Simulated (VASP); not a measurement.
# SbW18S35 (a cell with a defect) in VASP: notebook

Runs on SbW18S35 (a cell with a defect). Level: LDA. Tasks: single point.

Everything below comes from runs of VASP 6.6.1. Logs are shortened: lines on timing, memory, paths and dates and some standing lists are left out, and cuts for length are marked.

## Step 1: The cell of the first run

The cell holds a defect, 54 atoms: a = 9.381 Å, b = 9.381 Å, c = 12.165 Å, α = 90.00°, β = 90.00°, γ = 120.00°.

## Step 2: Single point, LDA

INCAR

```
  ALGO = Normal
  EDIFF = 1E-6
  ENCUT = 400
  GGA_COMPAT = False
  ISIF = 2
  ISMEAR = -1
  LASPH = True
  LCHARG = True
  LELF = True
  LREAL = Auto
  LVHAR = True
  LWAVE = False
  NBANDS = 266
  NELECT = 468.0
  NELM = 120
  PREC = Accurate
  SIGMA = 0.01
```

KPOINTS

```
Automatic mesh
0
Gamma
  1 1 1
  0.25 0.25 0.25
```

POSCAR

```
SbW18S35
1.0
    9.3812494643     -0.0000000850      0.0000000000
   -4.6906246585      8.1244003979      0.0000000000
    0.0000000000      0.0000000000     12.1647637133
W S Sb
18 35 1
Direct
    0.1118898926      0.2217283356      0.2476465592
    0.2215422670      0.1113134130      0.7529298928
    0.1117771892      0.5552345069      0.2477851423
    0.2177617129      0.4429305743      0.7534138268
    0.1117607968      0.8886017089      0.2482570022
    0.2214194992      0.7782912332      0.7528378031
    0.4451212765      0.2215219577      0.2476950671
    0.5547284563      0.1118840905      0.7538709686
    0.4452989412      0.5551712082      0.2480032644
    0.5561454236      0.4438271196      0.7533145309
    0.4450744284      0.8886414859      0.2477414916
    0.5565945998      0.7818504547      0.7535005904
    0.7786108669      0.2218174991      0.2481178252
    0.8880370838      0.1117681254      0.7542489446
    0.7789157794      0.5552979640      0.2477581643
    0.8878852579      0.4451400968      0.7538170994
    0.7787041040      0.8885724793      0.2476114440
    0.8885360824      0.7782083543      0.7529332157
    0.1092619388      0.2208742482      0.6227959211
    0.2226465156      0.1109572706      0.1173521526
    0.1108012097      0.2205106296      0.8841617428
    0.2224908823      0.1110727244      0.3789762713
    0.1099983913      0.5550432193      0.6223403753
    0.2228923999      0.4447326256      0.1170877746
    0.1104311864      0.5565028324      0.8840683811
    0.2216200082      0.4438255274      0.3781667880
    0.1110399154      0.8888798697      0.6222200615
    0.2222938335      0.7779480626      0.1174066028
    0.1110952315      0.8887559648      0.8833767672
    0.2223718334      0.7778353922      0.3789423966
    0.4447134134      0.2217937859      0.6221897269
    0.5560281796      0.1112534290      0.1172182150
    0.4430894314      0.2212964466      0.8842079822
    0.5557312111      0.1110736168      0.3787910334
    0.5560127158      0.4446615264      0.1171982476
    0.4439141804      0.5556259501      0.8801552896
    0.5564958449      0.4438848434      0.3783907705
    0.4447885526      0.8898867501      0.6223860762
    0.5557031106      0.7777864593      0.1170771653
    0.4430651611      0.8892450052      0.8840645603
    0.5565457705      0.7788716570      0.3780526867
    0.7775653084      0.2222490333      0.6229929712
    0.8894039466      0.1111759503      0.1172418893
    0.7772190575      0.2225170879      0.8841982046
    0.8892484584      0.1110806463      0.3786490571
    0.7781310509      0.5553064383      0.6220929273
    0.8893177801      0.4444841493      0.1172638524
    0.7785840750      0.5567983426      0.8841305396
    0.8892503601      0.4444559387      0.3788311555
    0.7787671936      0.8903949247      0.6229147440
    0.8893595961      0.7778965232      0.1173039806
    0.7791655173      0.8889178699      0.8842308366
    0.8892726041      0.7779179077      0.3789340114
    0.4439736926      0.5559208627      0.5878614679
```

Potentials or basis: VASP PAW LDA potentials, release 64 (W_sv, S, Sb).

Run with:

```sh
$ cat potpaw_LDA.64/W_sv/POTCAR potpaw_LDA.64/S/POTCAR potpaw_LDA.64/Sb/POTCAR > POTCAR
$ mpirun -np 1 vasp_std > vasp.out
```

OUTCAR:

```text
EDIFF = 1E-6
   ENCUT = 400
   ISIF = 2
   ISMEAR = -1
   LASPH = True
   LREAL = Auto
   NELECT = 468.0
   NELM = 120
   PREC = Accurate

 ion  position               nearest neighbor table
   1  0.112  0.222  0.248-  20 2.40  26 2.40  22 2.40  43 2.40  24 2.41  45 2.41   5 3.12  17 3.13
                            13 3.13   7 3.13   9 3.13   3 3.13
   2  0.222  0.111  0.753-  21 2.40  19 2.40  29 2.41  33 2.41  27 2.41  31 2.41   8 3.12   6 3.12
                            18 3.12   4 3.13  10 3.13  14 3.13
   3  0.112  0.555  0.248-  26 2.40  24 2.40  47 2.41  28 2.41  49 2.41  30 2.41  15 3.12  13 3.13
                            11 3.13   5 3.13   9 3.13   1 3.13
   4  0.218  0.443  0.753-  23 2.39  25 2.40  36 2.40  19 2.40  21 2.41  54 2.73  14 3.10  16 3.11
                             2 3.13   6 3.13  10 3.17  12 3.18
   5  0.112  0.889  0.248-  30 2.40  28 2.40  53 2.41  22 2.41  20 2.41  51 2.41  17 3.12   1 3.12
                            15 3.12   7 3.13  11 3.13   3 3.13
   6  0.221  0.778  0.753-  29 2.40  27 2.40  40 2.41  25 2.41  23 2.41  38 2.41  18 3.12   2 3.12
                            16 3.13  12 3.13   8 3.13   4 3.13
   7  0.445  0.222  0.248-  32 2.40  34 2.40  20 2.40  37 2.41  35 2.41  22 2.41  11 3.12   5 3.13
                             1 3.13  13 3.13   9 3.13  15 3.13
   8  0.555  0.112  0.754-  33 2.40  31 2.40  40 2.40  44 2.40  38 2.41  42 2.41  12 3.10  10 3.11
                             2 3.12  16 3.13  14 3.13   6 3.13
   9  0.445  0.555  0.248-  35 2.40  37 2.40  24 2.41  41 2.41  39 2.41  26 2.41  17 3.13   1 3.13
[... 42 lines left out ...]
  42  0.778  0.222  0.623-  14 2.40  16 2.41   8 2.41
  43  0.889  0.111  0.117-  13 2.40   1 2.40  17 2.41
  44  0.777  0.223  0.884-  14 2.40   8 2.40  16 2.41
  45  0.889  0.111  0.379-  13 2.40  17 2.41   1 2.41
  46  0.778  0.555  0.622-  16 2.40  10 2.41  18 2.41  54 3.17
  47  0.889  0.444  0.117-  15 2.40   3 2.41  13 2.41
  48  0.779  0.557  0.884-  16 2.39  18 2.40  10 2.41
  49  0.889  0.444  0.379-  15 2.40  13 2.41   3 2.41
  50  0.779  0.890  0.623-  18 2.40  12 2.40  14 2.41  54 3.17
  51  0.889  0.778  0.117-  17 2.40  15 2.41   5 2.41
  52  0.779  0.889  0.884-  18 2.40  14 2.40  12 2.41
  53  0.889  0.778  0.379-  17 2.40   5 2.41  15 2.41
  54  0.444  0.556  0.588-  10 2.71  12 2.73   4 2.73  26 3.13  41 3.13  37 3.13  23 3.16  38 3.16
                            46 3.17  31 3.17  50 3.17  19 3.17

  LATTYP: Found a hexagonal cell.
 ALAT       =     9.3812494643
 C/A-ratio  =     1.2967103966

  Lattice vectors:

 A1 = (   9.3812494643,  -0.0000000850,   0.0000000000)
 A2 = (  -4.6906246585,   8.1244003979,   0.0000000000)
 A3 = (   0.0000000000,   0.0000000000,  12.1647637133)

Analysis of symmetry for initial positions (statically):
=====================================================================
 Subroutine PRICEL returns:
 Original cell was already a primitive cell.

 Routine SETGRP: Setting up the symmetry group for a
 hexagonal supercell.

 Subroutine GETGRP returns: Found  1 space group operations
 (whereof  1 operations were pure point group operations)
 out of a pool of 24 trial point group operations.

The static configuration has the point symmetry C_1 .

Analysis of symmetry for dynamics (positions and initial velocities):
=====================================================================
 Subroutine PRICEL returns:
 Original cell was already a primitive cell.

 Routine SETGRP: Setting up the symmetry group for a
 hexagonal supercell.

 Subroutine GETGRP returns: Found  1 space group operations
 (whereof  1 operations were pure point group operations)
 out of a pool of 24 trial point group operations.

The dynamic configuration has the point symmetry C_1 .

 Subroutine INISYM returns: Found  1 space group operations
 (whereof  1 operations are pure point group operations),
 and found     1 'primitive' translations

----------------------------------------------------------------------------------------

                                     Primitive cell

  volume of cell :     927.1621

  direct lattice vectors                    reciprocal lattice vectors
     9.381249464 -0.000000085  0.000000000     0.106595610  0.061543003  0.000000000
    -4.690624658  8.124400398  0.000000000     0.000000001  0.123086007  0.000000000
[... 124 lines left out ...]
 generate k-points for:    1    1    1

 Generating k-lattice:

  Cartesian coordinates                     Fractional coordinates (reciprocal lattice)
     0.106595610  0.061543003  0.000000000     1.000000000 -0.000000000  0.000000000
     0.000000001  0.123086007  0.000000000     0.000000000  1.000000000  0.000000000
     0.000000000  0.000000000  0.082204638     0.000000000  0.000000000  1.000000000

  Length of vectors
     0.123086007  0.123086007  0.082204638

  Shift w.r.t. Gamma in fractional coordinates (k-lattice)
     0.250000000  0.250000000  0.250000000

 Subroutine IBZKPT returns following result:
 ===========================================

 Found      6 irreducible k-points:

 Following reciprocal coordinates:
            Coordinates               Weight
  0.250000  0.250000  0.250000      2.000000
 -0.250000  0.500000  0.250000      2.000000
  0.500000  0.250000  0.250000      2.000000
 -0.250000 -0.250000  0.250000      2.000000
  0.250000  0.500000  0.250000      2.000000
  0.500000 -0.250000  0.250000      2.000000
   k-points           NKPTS =      6   k-points in BZ     NKDIM =      6   number of bands    NBANDS=    266
   number of dos      NEDOS =    301   number of ions     NIONS =     54
   total plane-waves  NPLWV = 327680
   dimension x,y,z NGX =    64 NGY =   64 NGZ =   80
   dimension x,y,z NGXF=   128 NGYF=  128 NGZF=  160
   ions per type =              18  35   1
   NGX,Y,Z   is equivalent  to a cutoff of  11.34, 11.34, 10.93 a.u.
   NGXF,Y,Z  is equivalent  to a cutoff of  22.68, 22.68, 21.87 a.u.
 SYSTEM =  unknown system
   PREC   = accura    normal or accurate (medium, high low for compatibility)
   ISTART =      0    job   : 0-new  1-cont  2-samecut
   ICHARG =      2    charge: 1-file 2-atom 10-const
   ISPIN  =      1    spin polarized calculation?
   LNONCOLLINEAR =      F non collinear calculations
   LSORBIT =      F    spin-orbit coupling
   LASPH  =      T    aspherical Exc in radial PAW
   ENCUT  =  400.0 eV  29.40 Ry    5.42 a.u.  15.30 15.30 19.84*2*pi/ulx,y,z
   NELM   =    120;   NELMIN=  2; NELMDL= -5     # of ELM steps
   EDIFF  = 0.1E-05   stopping-criterion for ELM
   LREAL  =      T    real-space projection
   EDIFFG = 0.1E-04   stopping-criterion for IOM
   NSW    =      0    number of steps for IOM
   IBRION =     -1    ionic relax: 0-MD 1-quasi-New 2-CG
   NFREE  =      0    steps in history (QN), initial steepest desc. (CG)
   ISIF   =      2    stress and relaxation
   ISYM   =      2    0-nonsym 1-usesym 2-fastsym
   POTIM  = 0.5000    time-step for ionic-motion
   TEBEG  =    0.0;   TEEND  =   0.0 temperature during run
   PSTRESS=    0.0 pullay stress
   NELECT =     468.0000    total number of electrons
   NUPDOWN=      -1.0000    fix difference up-down
   EMIN   =  10.00;   EMAX   =-10.00  energy-range for DOS
   EFERMI =   0.00;   METHOD = LEGACY
   ISMEAR =    -1;   SIGMA  =   0.01  broadening in eV -4-tet -1-fermi 0-gaus
   EFERMI_NEDOS =   21; number of points for ismear=-14 and -15
   IALGO  =     38    algorithm
   IMIX   =      4    mixing-type and parameters
     AMIX     =   0.40;   BMIX     =  1.00
     AMIX_MAG =   1.60;   BMIX_MAG =  1.00
  volume/ion in A,a.u.               =      17.17       115.87
  Fermi-wavevector in a.u.,A,eV,Ry     =   1.303482  2.463223 23.117171  1.699064
  Thomas-Fermi vector in A             =   2.434481
   LORBIT       =      0    0 simple, 1 ext, 2 COOP (PROOUT), +10 PAW based schemes
   GGA     = CA    functional components
   LHFCALC =     F    Hartree Fock is set to
   AEXX    =    0.0000 exact exchange contribution
   IVDW    =     0    specifies the selected vdW correction
   LEPSILON=     F    determine dielectric tensor
   LRPA    =     F    only Hartree local field effects (RPA)
 non-spin polarized calculation
  energy-cutoff  :      400.00
  volume of cell :      927.16
 maximum number of plane-waves:     16845
 NGX is ok and might be reduce to    64

 number of electron     467.9999973 magnetization

 Free energy of the ion-electron system (eV)
  ---------------------------------------------------
  ext. energy  EPLUGINS =         0.00000000
  ---------------------------------------------------
  free energy    TOTEN  =      -462.49296070 eV

  energy without entropy =     -462.49296070  energy(sigma->0) =     -462.49296070

 E-fermi :   7.9509     XC(G=0): -11.5008

 val. band max:        7.6337457126   @ k =   0.2500   0.5000   0.2500
 cond. band min:       8.9297570123   @ k =  -0.2500   0.5000   0.2500
 fundamental gap:      1.2960112997
 Fermi energy:         7.9509122926

 k-point     1 :       0.2500    0.2500    0.2500
  band No.  band energies     occupation
      1     -66.4533      2.00000
      2     -66.4505      2.00000
      3     -66.4413      2.00000
      4     -66.4368      2.00000
      5     -66.4355      2.00000
      6     -66.4308      2.00000
[... 1483 lines left out ...]
    245       9.7604      0.00000
    246       9.7856      0.00000
 [bands above 246 left out]

------------------------ aborting loop because EDIFF is reached ----------------------------------------

  FORCE on cell =-STRESS in cart. coord.  units (eV):
  Direction    XX          YY          ZZ          XY          YZ          ZX
  --------------------------------------------------------------------------------------
  -------------------------------------------------------------------------------------
  Total        5.6278092      4.6552808     -7.1102303     -0.8295064      0.1406390      0.0997647
  in kB        9.7251043      8.0445321    -12.2867939     -1.4334239      0.2430305      0.1723978
  external PRESSURE =       1.8276142 kB  Pullay stress =       0.0000000 kB

 VOLUME and BASIS-vectors are now :
 -----------------------------------------------------------------------------
  energy-cutoff  :      400.00
  volume of cell :      927.16
      direct lattice vectors                 reciprocal lattice vectors
     9.381249464 -0.000000085  0.000000000     0.106595610  0.061543003  0.000000000
    -4.690624658  8.124400398  0.000000000     0.000000001  0.123086007  0.000000000
     0.000000000  0.000000000 12.164763713     0.000000000  0.000000000  0.082204638

 POSITION                                       TOTAL-FORCE (eV/Angst)
 -----------------------------------------------------------------------------------
      0.00962      1.80141      3.01256        -0.118993      0.048250     -0.001966
      1.55621      0.90435      9.15921         0.132457     -0.091193     -0.004321
     -1.55579      4.51095      3.01425        -0.125939      0.067336     -0.015912
     -0.03474      3.59855      9.16510         0.140209     -0.067683      0.031887
     -3.11964      7.21936      3.01999        -0.104384      0.056663      0.001559
     -1.57348      6.32315      9.15809         0.144237     -0.076759      0.003889
[... 46 lines left out ...]
      4.69357      6.32012      4.60964         0.061767     -0.030370     -0.397494
      1.55741      4.51652      7.15120        -0.038013      0.017776      0.298770
 -----------------------------------------------------------------------------------
    total drift:                                0.005603     -0.001103      0.018643

  FREE ENERGIE OF THE ION-ELECTRON SYSTEM (eV)
  ---------------------------------------------------
  free  energy   TOTEN  =      -462.4929607038 eV

  energy  without entropy=     -462.4929607038  energy(sigma->0) =     -462.49296070
```

It took 43 min on 1 thread of Intel Xeon 8259CL, shared host; peak memory 0.89 GiB.

Results:

```yaml
Free_energy: -462.4930 eV
Largest_force: 0.453 eV/Å
```

Forces on the atoms (eV/Å):
```
W   -0.119  0.048 -0.002
W    0.132 -0.091 -0.004
W   -0.126  0.067 -0.016
W    0.140 -0.068  0.032
W   -0.104  0.057  0.002
W    0.144 -0.077  0.004
W   -0.118  0.096  0.020
W    0.153 -0.089 -0.001
W   -0.121  0.071  0.007
W    0.255 -0.158 -0.011
W   -0.127  0.078 -0.014
W    0.148 -0.067  0.026
W   -0.140  0.074  0.004
W    0.154 -0.100  0.007
W   -0.136  0.061  0.005
W    0.168 -0.101 -0.001
W   -0.111  0.086 -0.002
W    0.132 -0.048 -0.002
S   -0.060  0.080  0.360
S    0.043 -0.032  0.373
S   -0.088  0.055 -0.361
S    0.058 -0.036 -0.407
S   -0.108  0.032  0.414
S    0.053 -0.040  0.383
S   -0.071  0.055 -0.390
S    0.061 -0.016 -0.371
S   -0.070  0.035  0.410
S    0.070 -0.037  0.383
S   -0.074  0.041 -0.380
S    0.060 -0.026 -0.395
S   -0.081  0.046  0.442
S    0.055 -0.048  0.384
S   -0.066  0.038 -0.410
S    0.071 -0.034 -0.408
S    0.058 -0.044  0.378
S   -0.084  0.053 -0.403
S    0.037 -0.020 -0.400
S   -0.083  0.067  0.413
S    0.067 -0.046  0.380
S   -0.077  0.039 -0.380
S    0.047 -0.047 -0.354
S   -0.080  0.045  0.402
S    0.047 -0.032  0.370
S   -0.058  0.042 -0.381
S    0.070 -0.036 -0.395
S   -0.079  0.035  0.445
S    0.059 -0.030  0.383
S   -0.065  0.035 -0.391
S    0.063 -0.030 -0.407
S   -0.101  0.016  0.357
S    0.066 -0.036  0.381
S   -0.087  0.049 -0.377
S    0.062 -0.030 -0.397
Sb  -0.038  0.018  0.299
```

Levels at points of the mesh, in eV from the Fermi level:
| k point | band 230 | band 231 | band 232 | band 233 | band 234 | band 235 | band 236 | band 237 | band 238 | band 239 |
| --- | --- | --- | --- | --- | --- | --- | --- | --- | --- | --- |
| (0.25, 0.25, 0.25) | -0.99 | -0.78 | -0.64 | -0.46 | -0.32 | 0.98 | 1.01 | 1.13 | 1.20 | 1.34 |

Caveat: the cell carries a net charge on a neutralising background, which shifts energy and pressure; the cell is charged against a uniform background, so pressure and absolute levels hang on convention; spin-orbit coupling is left out, which moves the levels of the heavy elements.

(Continued in part 2 of 2.)
